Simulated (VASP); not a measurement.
Here is a VASP 6.6.1 calculation.

The input INCAR:

```
SYSTEM = CsCl
  ALGO = Normal
  EDIFF = 1E-6
  ENCUT = 500
  GGA = PE
  GGA_COMPAT = .False.
  ISIF = 2
  ISMEAR = 0
  ISYM = 0
  LASPH = .True.
  LCHARG = .False.
  LREAL = .False.
  LWAVE = .False.
  NBANDS = 15
  NELM = 120
  PREC = Accurate
  SIGMA = 0.1
```

KPOINTS

```
k-points
0
Gamma
  4 4 4
  0 0 0
```

File POSCAR:

```
CsCl
1.0
    0.0000000000      3.4579576674      3.4579576674
    3.4579576674      0.0000000000      3.4579576674
    3.4579576674      3.4579576674      0.0000000000
Cs Cl
1 1
Direct
    0.0000000000      0.0000000000      0.0000000000
    0.5000000000      0.5000000000      0.5000000000
```

Potentials or basis: VASP PAW PBE potentials, release 64 (Cs_sv, Cl).

Command:

```sh
$ cat potpaw_PBE.64/Cs_sv/POTCAR potpaw_PBE.64/Cl/POTCAR > POTCAR
$ mpirun -np 1 vasp_std > vasp.out
```

Question: Estimate the pressure.

Answer: 1.0 GPa.

Question: Predict the band gap on the k mesh.

Answer: 5.01 eV, indirect (least direct gap 5.06 eV).

Caveat: spin-orbit coupling is left out, which moves the levels of the heavy elements. A k mesh can miss the band edges.

Run time: the PBE single point behind this (2 atoms in its input) took 16 s of wall time on one MPI rank of Intel Xeon 6975P-C (Granite Rapids). The host was shared with other jobs, which can slow a run.
